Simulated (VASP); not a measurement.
Input of a VASP 6.6.1 run:

File INCAR:

```
PREC = Accurate
ENCUT = 600
EDIFF = 1E-7
ISMEAR = 0
SIGMA = 0.15
LREAL = False
LASPH = True
NELM = 200
ALGO = Normal
ISIF = 3
LWAVE = False
LCHARG = False
ISPIN = 2
MAGMOM = 4 4 4 0 0
LORBIT = 11
LMAXMIX = 4
GGA = PE
IBRION = 2
NSW = 36
EDIFFG = -0.08
GGA_COMPAT = False
NELMIN = 4
```

The input KPOINTS:

```
regular mesh
0
Gamma
  3 3 3
```

Contents of POSCAR:

```
Fe3N2
1.0
    4.0627055800      0.0000000000      0.0000000000
    0.0000000000      4.0627055800      0.0000000000
    0.0000000000      0.0000000000      4.0627055800
Fe N
3 2
Direct
    0.0000000000      0.5000000000      0.5000000000
    0.5000000000      0.0000000000      0.5000000000
    0.5000000000      0.5000000000      0.0000000000
    0.5000000000      0.5000000000      0.5000000000
    0.0000000000      0.0000000000      0.0000000000
```

Potentials or basis: VASP PAW PBE potentials, release 64 (Fe, N).

Launch:

```bash
$ cat potpaw_PBE.64/Fe/POTCAR potpaw_PBE.64/N/POTCAR > POTCAR
$ mpirun -np 1 vasp_std > vasp.out
```

Task: Predict the space group after relaxing (to 0.1 Å).

Result: Pm-3m (No. 221).

Task: Estimate the site moments.

Result: Fe +2.38; N -0.00, +0.18 μB.

Final structure:
```
Fe N
1.0
     3.73065    0.00000    0.00000
     0.00000    3.73065    0.00000
     0.00000    0.00000    3.73065
Fe N
3 2
Direct
  0.00000 0.50000 0.50000
  0.50000 0.00000 0.50000
  0.50000 0.50000 0.00000
  0.50000 0.50000 0.50000
  0.00000 0.00000 0.00000
```

Caveat: the k points lie up to 0.56 Å⁻¹ apart in the final cell.

Run time: the PBE cell relaxation behind this (5 atoms in its input) took 1.8 min of wall time on one MPI rank of Intel Xeon (Emerald Rapids). The host was shared, so the time is rough.
